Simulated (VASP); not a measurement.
Wanted: the native input for a VASP 6.6.1 run.

| Item | Value |
| --- | --- |
| Task | single point |
| Functional | LDA |
| Potentials or basis | VASP PAW LDA potentials, release 64 (Pb_d, Zr_sv, O) |
| Cutoff | 600 eV |
| k mesh | 8 × 8 × 8 |
| Occupations | gaussian, width 0.02 eV |
| Spin | no spin polarisation |
| Dipole correction | no |
| Further INCAR settings | ALGO = Normal; EDIFF = 1e-06; NBANDS = 30 |

The structure of ZrPbO3 lies in POSCAR:

```
ZrPbO3
1.0
    4.1089000000      0.0000000000      0.0000000000
    0.0000000000      4.1089000000      0.0000000000
    0.0000000000      0.0000000000      4.1089000000
Pb Zr O
1 1 3
Direct
    0.0000000000      0.0000000000      0.0000000000
    0.5000000000      0.5000000000      0.5000000000
    0.5000000000      0.5000000000      0.0000000000
    0.5000000000      0.0000000000      0.5000000000
    0.0000000000      0.5000000000      0.5000000000
```

One way to write it, as run:

INCAR

```
SYSTEM = ZrPbO3
ALGO = Normal
EDIFF = 1E-6
ENCUT = 600
GGA = CA
GGA_COMPAT = .FALSE.
ISIF = 2
ISMEAR = 0
LASPH = .TRUE.
LCHARG = .FALSE.
LREAL = .FALSE.
LWAVE = .FALSE.
NBANDS = 30
NELM = 120
PREC = Accurate
SIGMA = 0.02
```

KPOINTS

```
k-points
0
G
  8 8 8
  0 0 0
```

Potentials or basis: VASP PAW LDA potentials, release 64 (Pb_d, Zr_sv, O).

Command:

```sh
$ cat potpaw_LDA.64/Pb_d/POTCAR potpaw_LDA.64/Zr_sv/POTCAR potpaw_LDA.64/O/POTCAR > POTCAR
$ mpirun -np 1 vasp_std > vasp.out
```

Results of the run:

The pressure is 0.3 GPa and the band gap on the k mesh is 2.34 eV.

Caveat: spin-orbit coupling is left out, which moves the levels of the heavy elements.

It took 86 s on 1 thread of Intel Xeon 8481C, with other jobs on the host, peak memory 0.23 GiB.
